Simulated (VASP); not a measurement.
Write the native input for VASP 6.6.1 that does the following.

* Task: single point
* Functional: PBE
* Potentials or basis: VASP PAW PBE potentials, release 64 (Mg, Ti_sv, Cu)
* Cutoff: 600 eV
* k mesh: 4 × 4 × 4
* Occupations: gaussian, width 0.2 eV
* Spin: no spin polarisation
* Dipole correction: no
* Further INCAR settings: ALGO = Normal; EDIFF = 1e-06; NBANDS = 41

The structure of Mg3TiCu4 lies in POSCAR:

```
Mg3TiCu4
1.0
   -3.1369897060      3.1369897060      3.1369897060
    3.1369897060     -3.1369897060      3.1369897060
    3.1369897060      3.1369897060     -3.1369897060
Mg Ti Cu
3 1 4
Direct
    0.0000000000      0.5000000000      0.5000000000
    0.5000000000      0.0000000000      0.5000000000
    0.5000000000      0.5000000000      0.0000000000
    0.0000000000      0.0000000000      0.0000000000
    0.5000000000      0.5000000000      0.5000000000
    0.0000000000      0.0000000000      0.5000000000
    0.0000000000      0.5000000000      0.0000000000
    0.5000000000      0.0000000000      0.0000000000
```

The cell was generated, and may not be a known phase.

These files were run (other wordings do the same):

INCAR

```
SYSTEM = Mg3TiCu4
ALGO     = Normal         ! electronic algorithm
EDIFF    = 1E-6           ! SCF threshold, eV
ENCUT    = 600            ! plane-wave cutoff, eV
GGA      = PE             ! functional
GGA_COMPAT= .FALSE.      
ISIF     = 2              ! what is computed and relaxed
ISMEAR   = 0              ! smearing method
LASPH    = .TRUE.         ! aspherical terms in the spheres
LCHARG   = .TRUE.         ! write CHGCAR
LELF     = .TRUE.         ! ELF
LREAL    = .FALSE.        ! projectors in reciprocal space
LVHAR    = .TRUE.       
LWAVE    = .FALSE.        ! write WAVECAR
NBANDS   = 41             ! bands
NELM     = 120            ! most SCF steps
PREC     = Accurate       ! precision mode
SIGMA    = 0.2            ! smearing width, eV
```

KPOINTS

```
k-points
0
G
  4 4 4
  0 0 0
```

Potentials or basis: VASP PAW PBE potentials, release 64 (Mg, Ti_sv, Cu).

The run is started by

```console
$ cat potpaw_PBE.64/Mg/POTCAR potpaw_PBE.64/Ti_sv/POTCAR potpaw_PBE.64/Cu/POTCAR > POTCAR
$ mpirun -np 1 vasp_std > vasp.out
```

It gave:

The pressure is -0.3 GPa and the band gap on the k mesh is zero (bands 31 and 32 overlap by 0.89 eV).

Run time: 71 s on 1 thread of Intel Xeon 8481C, on a shared host, peak memory 0.35 GiB.
